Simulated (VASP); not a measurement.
# BPt (Fm-3m) in VASP: a series of runs, part 2 of 2

VASP 6.6.1.

## 5. Relaxation of cell and atoms, PBE

This run uses another cell than the first one, of 9.64 Å³/atom, 0.829 times its volume.

INCAR reads:

```
SYSTEM = BPt
  PREC = Accurate
  ENCUT = 600
  EDIFF = 1E-6
  ISMEAR = 0
  SIGMA = 0.1
  LREAL = .False.
  LASPH = .True.
  NELM = 100
  ALGO = Normal
  ISIF = 3
  LWAVE = .False.
  LCHARG = .False.
  GGA = PE
  IBRION = 2
  NSW = 90
  EDIFFG = -0.04
```

KPOINTS reads:

```
regular mesh
0
Gamma
  8 8 8
  0 0 0
```

POSCAR reads:

```
BPt
1.0
    0.0000000000      2.1283740800      2.1283740800
    2.1283740800      0.0000000000      2.1283740800
    2.1283740800      2.1283740800      0.0000000000
B Pt
1 1
Direct
    0.5000000000      0.5000000000      0.5000000000
    0.0000000000      0.0000000000      0.0000000000
```

Potentials or basis: VASP PAW PBE potentials, release 64 (B, Pt).

Command:

```console
> cat potpaw_PBE.64/B/POTCAR potpaw_PBE.64/Pt/POTCAR > POTCAR
> mpirun -np 1 vasp_std > vasp.out
```

OUTCAR:

```text
SYSTEM = BPt
   PREC = Accurate
   ENCUT = 600
   EDIFF = 1E-6
   ISMEAR = 0
   LREAL = .False.
   LASPH = .True.
   NELM = 100
   ISIF = 3
   GGA = PE
   IBRION = 2
   NSW = 90
   EDIFFG = -0.04

 ion  position               nearest neighbor table
   1  0.500  0.500  0.500-   2 2.13   2 2.13   2 2.13   2 2.13   2 2.13   2 2.13
   2  0.000  0.000  0.000-   1 2.13   1 2.13   1 2.13   1 2.13   1 2.13   1 2.13

  LATTYP: Found a face centered cubic cell.
 ALAT       =     4.2567481600

  Lattice vectors:

 A1 = (   0.0000000000,   2.1283740800,   2.1283740800)
 A2 = (   2.1283740800,   0.0000000000,   2.1283740800)
 A3 = (   2.1283740800,   2.1283740800,   0.0000000000)

Analysis of symmetry for initial positions (statically):
=====================================================================
 Subroutine PRICEL returns:
 Original cell was already a primitive cell.

 Routine SETGRP: Setting up the symmetry group for a
 face centered cubic supercell.

 Subroutine GETGRP returns: Found 48 space group operations
 (whereof 48 operations were pure point group operations)
 out of a pool of 48 trial point group operations.

The static configuration has the point symmetry O_h .

Analysis of symmetry for dynamics (positions and initial velocities):
=====================================================================
 Subroutine PRICEL returns:
 Original cell was already a primitive cell.

 Routine SETGRP: Setting up the symmetry group for a
 face centered cubic supercell.

 Subroutine GETGRP returns: Found 48 space group operations
 (whereof 48 operations were pure point group operations)
 out of a pool of 48 trial point group operations.

The dynamic configuration has the point symmetry O_h .

 Subroutine INISYM returns: Found 48 space group operations
 (whereof 48 operations are pure point group operations),
 and found     1 'primitive' translations

----------------------------------------------------------------------------------------

                                     Primitive cell

  volume of cell :      19.2830

  direct lattice vectors                    reciprocal lattice vectors
     0.000000000  2.128374080  2.128374080    -0.234921109  0.234921109  0.234921109
     2.128374080  0.000000000  2.128374080     0.234921109 -0.234921109  0.234921109
     2.128374080  2.128374080  0.000000000     0.234921109  0.234921109 -0.234921109

  length of vectors
     3.009975490  3.009975490  3.009975490     0.406895297  0.406895297  0.406895297

  position of ions in fractional coordinates (direct lattice)
     0.500000000  0.500000000  0.500000000
     0.000000000  0.000000000  0.000000000

  ion indices of the primitive-cell ions
   primitive index   ion index
                 1           1
                 2           2

----------------------------------------------------------------------------------------

 KPOINTS: regular mesh

Automatic generation of k-mesh.
 Grid dimensions read from file:
 generate k-points for:    8    8    8

 Generating k-lattice:

  Cartesian coordinates                     Fractional coordinates (reciprocal lattice)
    -0.029365139  0.029365139  0.029365139     0.125000000  0.000000000  0.000000000
     0.029365139 -0.029365139  0.029365139     0.000000000  0.125000000  0.000000000
     0.029365139  0.029365139 -0.029365139     0.000000000  0.000000000  0.125000000

  Length of vectors
     0.050861912  0.050861912  0.050861912

  Shift w.r.t. Gamma in fractional coordinates (k-lattice)
     0.000000000  0.000000000  0.000000000

 Subroutine IBZKPT returns following result:
 ===========================================

 Found     29 irreducible k-points:

 Following reciprocal coordinates:
            Coordinates               Weight
  0.000000  0.000000  0.000000      1.000000
  0.125000  0.000000  0.000000      8.000000
  0.250000  0.000000  0.000000      8.000000
  0.375000  0.000000  0.000000      8.000000
  0.500000  0.000000  0.000000      4.000000
  0.125000  0.125000  0.000000      6.000000
[... 16 lines left out ...]
  0.500000  0.250000  0.125000     48.000000
 -0.375000  0.250000  0.125000     24.000000
 [... further k-points ...]
   k-points           NKPTS =     29   k-points in BZ     NKDIM =     29   number of bands    NBANDS=     10
   number of dos      NEDOS =    301   number of ions     NIONS =      2
   total plane-waves  NPLWV =  13824
   dimension x,y,z NGX =    24 NGY =   24 NGZ =   24
   dimension x,y,z NGXF=    48 NGYF=   48 NGZF=   48
   ions per type =               1   1
   NGX,Y,Z   is equivalent  to a cutoff of  13.26, 13.26, 13.26 a.u.
   NGXF,Y,Z  is equivalent  to a cutoff of  26.51, 26.51, 26.51 a.u.
 SYSTEM =  BPt
   PREC   = accura    normal or accurate (medium, high low for compatibility)
   ISTART =      0    job   : 0-new  1-cont  2-samecut
   ICHARG =      2    charge: 1-file 2-atom 10-const
   ISPIN  =      1    spin polarized calculation?
   LNONCOLLINEAR =      F non collinear calculations
   LSORBIT =      F    spin-orbit coupling
   LASPH  =      T    aspherical Exc in radial PAW
   ENCUT  =  600.0 eV  44.10 Ry    6.64 a.u.   6.01  6.01  6.01*2*pi/ulx,y,z
   NELM   =    100;   NELMIN=  2; NELMDL= -5     # of ELM steps
   EDIFF  = 0.1E-05   stopping-criterion for ELM
   LREAL  =      F    real-space projection
   EDIFFG = -.4E-01   stopping-criterion for IOM
   NSW    =     90    number of steps for IOM
   IBRION =      2    ionic relax: 0-MD 1-quasi-New 2-CG
   NFREE  =      1    steps in history (QN), initial steepest desc. (CG)
   ISIF   =      3    stress and relaxation
   ISYM   =      2    0-nonsym 1-usesym 2-fastsym
   POTIM  = 0.5000    time-step for ionic-motion
   TEBEG  =    0.0;   TEEND  =   0.0 temperature during run
   PSTRESS=    0.0 pullay stress
   NELECT =      13.0000    total number of electrons
   NUPDOWN=      -1.0000    fix difference up-down
   EMIN   =  10.00;   EMAX   =-10.00  energy-range for DOS
   EFERMI =   0.00;   METHOD = LEGACY
   ISMEAR =     0;   SIGMA  =   0.10  broadening in eV -4-tet -1-fermi 0-gaus
   EFERMI_NEDOS =   21; number of points for ismear=-14 and -15
   IALGO  =     38    algorithm
   IMIX   =      4    mixing-type and parameters
     AMIX     =   0.40;   BMIX     =  1.00
     AMIX_MAG =   1.60;   BMIX_MAG =  1.00
  volume/ion in A,a.u.               =       9.64        65.06
  Fermi-wavevector in a.u.,A,eV,Ry     =   1.435483  2.712669 28.036312  2.060611
  Thomas-Fermi vector in A             =   2.554776
   LORBIT       =      0    0 simple, 1 ext, 2 COOP (PROOUT), +10 PAW based schemes
   GGA     = PE    functional components
   LHFCALC =     F    Hartree Fock is set to
   AEXX    =    0.0000 exact exchange contribution
   IVDW    =     0    specifies the selected vdW correction
   LEPSILON=     F    determine dielectric tensor
   LRPA    =     F    only Hartree local field effects (RPA)
 conjugate gradient relaxation of ions
 non-spin polarized calculation
 Gauss-broadening in eV      SIGMA  =   0.10
  energy-cutoff  :      600.00
  volume of cell :       19.28
 maximum number of plane-waves:       660
   NGX = 13   NGY = 13   NGZ = 13

--------------------------------------- Ionic step        1  -------------------------------------------

 number of electron      13.0000000 magnetization

 Free energy of the ion-electron system (eV)
  ---------------------------------------------------
  ext. energy  EPLUGINS =         0.00000000
  ---------------------------------------------------
  free energy    TOTEN  =       -11.50177451 eV

  energy without entropy =      -11.49976102  energy(sigma->0) =      -11.50076776

 E-fermi :  13.2496     XC(G=0): -13.7690

 val. band max:       13.0403672955   @ k =   0.3750   0.0000   0.0000
 cond. band min:      13.3015122035   @ k =  -0.2500   0.5000   0.2500
 fundamental gap:      0.2611449080
 Fermi energy:        13.2495914482

 k-point     1 :       0.0000    0.0000    0.0000
  band No.  band energies     occupation
      1      -1.6655      2.00000
      2       7.5844      2.00000
      3       7.5844      2.00000
      4       7.5844      2.00000
      5       8.5350      2.00000
      6       8.5350      2.00000
      7      14.9101      0.00000
      8      14.9101      0.00000
      9      14.9101      0.00000
     10      24.2953      0.00000
[... 440 lines left out ...]
  energy  without entropy=      -12.2163138197  energy(sigma->0) =      -12.21789409

--------------------------------------- Ionic step        5  -------------------------------------------

 number of electron      13.0000002 magnetization

 Free energy of the ion-electron system (eV)
  ---------------------------------------------------
  ext. energy  EPLUGINS =         0.00000000
  ---------------------------------------------------
  free energy    TOTEN  =       -12.22002818 eV

  energy without entropy =      -12.21694295  energy(sigma->0) =      -12.21848556

 E-fermi :   9.8580     XC(G=0): -12.7655

 val. band max:        9.7810466170   @ k =  -0.3750   0.5000   0.1250
 cond. band min:       9.8711123243   @ k =  -0.2500   0.5000   0.2500
 fundamental gap:      0.0900657074
 Fermi energy:         9.8579932572

 k-point     1 :       0.0000    0.0000    0.0000
  band No.  band energies     occupation
      1      -2.8183      2.00000
      2       5.5519      2.00000
      3       5.5519      2.00000
      4       5.5520      2.00000
      5       6.1675      2.00000
      6       6.1675      2.00000
      7      11.9792      0.00000
      8      11.9792      0.00000
      9      11.9792      0.00000
     10      21.0936      0.00000
[... 328 lines left out ...]
  FREE ENERGIE OF THE ION-ELECTRON SYSTEM (eV)
  ---------------------------------------------------
  free  energy   TOTEN  =       -12.2200281771 eV

  energy  without entropy=      -12.2169429515  energy(sigma->0) =      -12.21848556

 reached required accuracy - stopping structural energy minimisation
```

It took 12 s on 1 thread of Intel Xeon Platinum 8481C at 2.70GHz (Sapphire Rapids), shared host; peak memory 0.15 GiB.

What came out:

- Free energy: -12.2200 eV
- Relaxed volume: 11.60 Å³/atom
- Relaxed cell: a = 3.202 Å, b = 3.202 Å, c = 3.202 Å, α = 60.00°, β = 60.00°, γ = 60.00°
- Space group after relaxing (to 0.05 Å): Fm-3m (No. 225)
- Energy gained by relaxing: 359.1 meV/atom
- Ionic steps: 5
- Pressure after relaxing: 0.0 GPa

The path:
```csv
step,energy change (eV),largest force (eV/Å),pressure (GPa),volume (Å³)
1,0.0000,0.0000,69.70,19.28
2,0.9453,0.0000,-35.82,33.52
3,-0.7094,0.0000,-5.23,23.74
4,-0.7177,0.0000,-1.34,23.34
5,-0.7183,0.0000,0.02,23.21
```

Final structure:
```yaml
crystal:
  lattice:
    - [0.00000, 2.26400, 2.26400]
    - [2.26400, 0.00000, 2.26400]
    - [2.26400, 2.26400, 0.00000]
  atoms:
    - { symbol: B, position: [0.50000, 0.50000, 0.50000] }
    - { symbol: Pt, position: [0.00000, 0.00000, 0.00000] }
```

Levels at points of the mesh, in eV from the Fermi level:
```tsv
k point	band 3	band 4	band 5	band 6	band 7	band 8	band 9	band 10
(0.00, 0.00, 0.00)	-4.31	-4.31	-3.69	-3.69	2.12	2.12	2.12	11.24
(0.50, 0.00, 0.00)	-6.04	-6.04	-2.40	-2.40	-0.70	7.32	7.48	7.48
(0.50, 0.50, 0.00)	-4.52	-2.80	-1.86	-1.86	-0.39	-0.39	1.33	6.76
```

Caveat: the volume moved by over 15 % at a fixed basis, so the end points are rough; spin-orbit coupling is left out, which moves the levels of the heavy elements.

## 6. Single point, PBE

This run uses another cell than the first one, of 9.64 Å³/atom, 0.829 times its volume.

INCAR reads:

```
PREC     = Accurate       # precision mode
ENCUT    = 500            # plane-wave cutoff, eV
EDIFF    = 1E-6           # SCF threshold, eV
ISMEAR   = 0              # smearing method
SIGMA    = 0.1            # smearing width, eV
LREAL    = F              # projectors in reciprocal space
LASPH    = T              # aspherical terms in the spheres
NELM     = 120            # most SCF steps
ALGO     = Normal         # electronic algorithm
ISIF     = 2              # what is computed and relaxed
LWAVE    = F              # write WAVECAR
LCHARG   = F              # write CHGCAR
GGA      = PE             # functional
NBANDS   = 14             # bands
GGA_COMPAT= F
```

KPOINTS reads:

```
regular mesh
0
Gamma
  8 8 8
```

POSCAR is that of step 5.

Potentials or basis: VASP PAW PBE potentials, release 64 (B, Pt).

Command:

```console
> cat potpaw_PBE.64/B/POTCAR potpaw_PBE.64/Pt/POTCAR > POTCAR
> mpirun -np 1 vasp_std > vasp.out
```

It took 8.5 s on 1 thread of Intel Xeon 8259CL, shared host; peak memory 0.14 GiB.

The run converged. Its results:

```
Free energy : -11.5009 eV
Pressure    : 69.7 GPa
```

Levels at points of the mesh, in eV from the Fermi level:
| k point | band 2 | band 3 | band 4 | band 5 | band 6 | band 7 | band 8 | band 9 | band 10 | band 11 |
| --- | --- | --- | --- | --- | --- | --- | --- | --- | --- | --- |
| (0.00, 0.00, 0.00) | -5.67 | -5.67 | -5.67 | -4.71 | -4.71 | 1.66 | 1.66 | 1.66 | 11.05 | 13.71 |
| (0.50, 0.00, 0.00) | -8.39 | -7.77 | -7.77 | -3.01 | -3.01 | -0.72 | 7.13 | 8.79 | 8.79 | 11.44 |
| (0.50, 0.50, 0.00) | -7.83 | -5.86 | -3.48 | -2.27 | -2.27 | -1.12 | -1.12 | 1.91 | 8.83 | 15.66 |

Caveat: spin-orbit coupling is left out, which moves the levels of the heavy elements.

## 7. The runs side by side

| task | cell | k mesh | cutoff (eV) | gap on the mesh (eV) | pressure (GPa) | relaxed volume (Å³/atom) |
| --- | --- | --- | --- | --- | --- | --- |
| single point | a = 3.205 Å, angles 60.0°, 2 atoms | 22 × 22 × 22 | 520 | none | -0.1 | - |
| relaxation of cell and atoms | relaxed from a = 3.201 Å, angles 60.0°, 2 atoms | 22 × 22 × 22 | 600 | none | 0.0 | 11.63 |
| single point | a = 3.201 Å, angles 60.0°, 2 atoms | 8 × 8 × 8 | 520 | none | 0.3 | - |
| relaxation of cell and atoms | relaxed from a = 3.010 Å, angles 60.0°, 2 atoms | 8 × 8 × 8 | 600 | none | 0.0 | 11.60 |
| single point | a = 3.010 Å, angles 60.0°, 2 atoms | 8 × 8 × 8 | 500 | none | 69.7 | - |

Alike in all rows: level PBE; potentials or basis VASP PAW PBE potentials, release 64 (B, Pt); no spin polarisation; smearing gaussian 0.1 eV.

Caveats: spin-orbit coupling is left out, which moves the levels of the heavy elements; the volume moved by over 15 % at a fixed basis, so the end points are rough (some runs).

Total energies depend on the potentials used, so only differences within one code and one set of settings carry meaning.
